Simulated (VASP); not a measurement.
Here is a VASP 6.6.1 calculation.

Contents of INCAR:

```
SYSTEM = Al2O3
ALGO = Normal ; EDIFF = 1E-8
ENCUT = 520 ; GGA = PE
ISIF = 2 ; ISMEAR = -1
LASPH = .TRUE. ; LCHARG = .FALSE.
LEFG = .TRUE. ; LREAL = Auto
LWAVE = .FALSE. ; NBANDS = 64
NELM = 100 ; PREC = Accurate
SIGMA = 0.02
```

File KPOINTS:

```
k-points
0
G
  3 5 5
  0 0 0
```

File POSCAR:

```
Al2O3
1.0
    7.0899410000      0.0000000000      0.0000000000
    0.0000000000      4.8469330000      0.0000000000
    0.0000000000      0.0000000000      4.9854040000
Al O
8 12
Direct
    0.3903950000      0.2521520000      0.0305140000
    0.6096050000      0.2521520000      0.4694860000
    0.1096050000      0.2478480000      0.5305140000
    0.8903950000      0.2478480000      0.9694860000
    0.6096050000      0.7478480000      0.9694860000
    0.3903950000      0.7478480000      0.5305140000
    0.8903950000      0.7521520000      0.4694860000
    0.1096050000      0.7521520000      0.0305140000
    0.6540020000      0.1070210000      0.1019760000
    0.3459980000      0.1070210000      0.3980240000
    0.8459980000      0.3929790000      0.6019760000
    0.1540020000      0.3929790000      0.8980240000
    0.3459980000      0.8929790000      0.8980240000
    0.6540020000      0.8929790000      0.6019760000
    0.1540020000      0.6070210000      0.3980240000
    0.8459980000      0.6070210000      0.1019760000
    0.0000000000      0.0494040000      0.2500000000
    0.5000000000      0.4505960000      0.7500000000
    0.0000000000      0.9505960000      0.7500000000
    0.5000000000      0.5494040000      0.2500000000
```

Potentials or basis: VASP PAW PBE potentials, release 64 (Al, O).

Command:

```sh
$ cat potpaw_PBE.64/Al/POTCAR potpaw_PBE.64/O/POTCAR > POTCAR
$ mpirun -np 1 vasp_std > vasp.out
```

Q: What does it give for the largest force?

A: 0.003 eV/Å.

Q: Estimate the pressure.

A: 0.0 GPa.

Q: Estimate the band gap on the k mesh.

A: 5.31 eV.

Electric field gradients, principal values (V/Å²):
| atom | least | middle | greatest (by size) |
| --- | --- | --- | --- |
| 1 Al | -2.015 | -10.901 | 12.916 |
| 2 Al | -2.015 | -10.901 | 12.916 |
| 3 Al | -2.015 | -10.901 | 12.916 |
| 4 Al | -2.015 | -10.901 | 12.916 |
| 5 Al | -2.015 | -10.901 | 12.916 |
| 6 Al | -2.015 | -10.901 | 12.916 |
| 7 Al | -2.015 | -10.901 | 12.916 |
| 8 Al | -2.015 | -10.901 | 12.916 |
| 9 O | 14.889 | 23.818 | -38.707 |
| 10 O | 14.889 | 23.818 | -38.707 |
| 11 O | 14.889 | 23.818 | -38.707 |
| 12 O | 14.889 | 23.818 | -38.707 |
| 13 O | 14.889 | 23.818 | -38.707 |
| 14 O | 14.889 | 23.818 | -38.707 |
| 15 O | 14.889 | 23.818 | -38.707 |
| 16 O | 14.889 | 23.818 | -38.707 |
| 17 O | 9.554 | 18.987 | -28.540 |
| 18 O | 9.554 | 18.987 | -28.540 |
| 19 O | 9.554 | 18.987 | -28.540 |
| 20 O | 9.554 | 18.987 | -28.540 |

Caveat: without QUAD_EFG the Cq values of the log hold for a quadrupole moment of 1 mb, not for the nuclei.

Run time: the VASP run behind this (20 atoms in its input) took 7.3 min on one MPI rank of Intel Xeon Platinum 8259CL (Skylake/Cascade Lake). The host was shared with other jobs.
